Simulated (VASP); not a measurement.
Wanted: the native input for a VASP 6.6.1 run.

- Task: single point
- Functional: PBE
- Potentials or basis: VASP PAW PBE potentials, release 64 (Bi_d)
- Cutoff: 500 eV
- k mesh: 6 × 3 × 3
- Occupations: gaussian, width 0.2 eV
- Spin: no spin polarisation
- Dipole correction: no
- Further INCAR settings: ALGO = Normal; EDIFF = 1e-06; NBANDS = 70

The structure of Bi lies in POSCAR:

```
Bi
1.0
    0.0000000000      0.0000000000      3.3662960728
   10.9356682268      0.0000000000      0.0000000000
   -5.4678341134      9.4705664918      0.0000000000
Bi
8
Direct
    0.5000000000      0.1666666667      0.3333333333
    0.5000000000      0.1666666667      0.8333333333
    0.5000000000      0.6666666667      0.3333333333
    0.5000000000      0.6666666667      0.8333333333
    0.5000000000      0.3333333333      0.1666666667
    0.5000000000      0.3333333333      0.6666666667
    0.5000000000      0.8333333333      0.1666666667
    0.5000000000      0.8333333333      0.6666666667
```

This isn't the form of Bi at room conditions, which is rhombohedral.

One way to write it, as run:

INCAR

```
SYSTEM = Bi
  ALGO = Normal
  EDIFF = 1E-6
  ENCUT = 500
  GGA = PE
  GGA_COMPAT = .FALSE.
  ISIF = 2
  ISMEAR = 0
  LASPH = .TRUE.
  LCHARG = .FALSE.
  LREAL = .FALSE.
  LWAVE = .FALSE.
  NBANDS = 70
  NELM = 120
  PREC = Accurate
  SIGMA = 0.2
```

KPOINTS

```
k-points
0
G
  6 3 3
  0 0 0
```

Potentials or basis: VASP PAW PBE potentials, release 64 (Bi_d).

Command:

```sh
$ cat potpaw_PBE.64/Bi_d/POTCAR > POTCAR
$ mpirun -np 1 vasp_std > vasp.out
```

Results of the run:

| Quantity | Value |
| --- | --- |
| Pressure | 0.1 GPa |
| Band gap on the k mesh | zero (bands 60 and 61 overlap by 2.85 eV) |

Caveat: spin-orbit coupling is left out, which moves the levels of the heavy elements.

It took 6.4 min on 1 thread of Oxide Virtual Turin-like Processor, with other jobs on the host, peak memory 0.48 GiB.
